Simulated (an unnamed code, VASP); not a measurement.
# One calculation of Pt3Pb, two programs

```
Pt Pb
1.0
     4.05800   -0.02029   -0.02029
    -0.02029    4.05800   -0.02029
    -0.02029   -0.02029    4.05800
Pt Pb
3 1
Direct
  0.00000 0.50000 0.50000
  0.50000 0.00000 0.50000
  0.50000 0.50000 0.00000
  0.00000 0.00000 0.00000
```

Change from the starting cell: equal xy, yz and zx shear strains of -1 %, crystal datasets.

Alike in both runs: task electric field gradients; functional LDA; k mesh 9 × 9 × 9; occupations fermi-dirac, width 0.03 eV; no spin polarisation.

|  | VASP | unnamed code |
| --- | --- | --- |
| version | VASP 6.6.1 | unnamed code |
| potentials or method | VASP PAW LDA potentials, release 64 (Pt, Pb_d), cutoff 520 eV | all-electron PAW with datasets made for the crystal, scalar-relativistic |

VASP gave:

```
pressure (GPa)                                                : -2.2
traceless stress, the component that is largest in VASP (GPa) : 0.59
size of Vzz on the site where it differs most (V/Å²)          : 148.2
```

Question: What did the unnamed code give for the same quantities?

Answer: Pressure (GPa): -2.8; traceless stress, the component that is largest in VASP (GPa): 0.57; size of Vzz on the site where it differs most (V/Å²): 160.7.

LDA's correlation is that of Perdew and Zunger in VASP and of Perdew and Wang (1992) in the unnamed code. The unnamed code ran all-electron here, and VASP with PAW potentials.

Spin-orbit coupling is off throughout.

How long it took:

- unnamed code: 43 s of wall time on 1 thread of an Arm Neoverse V1, started by `dft run input.yaml --threads 1 --pin off --max-ram 4096MiB --backend cpu --events-out ev --progress --plain --runs-dir out`.

Each run was timed once on a host shared with other jobs, which can slow it. A run may also have computed things that aren't shown. The unnamed code was a development build.
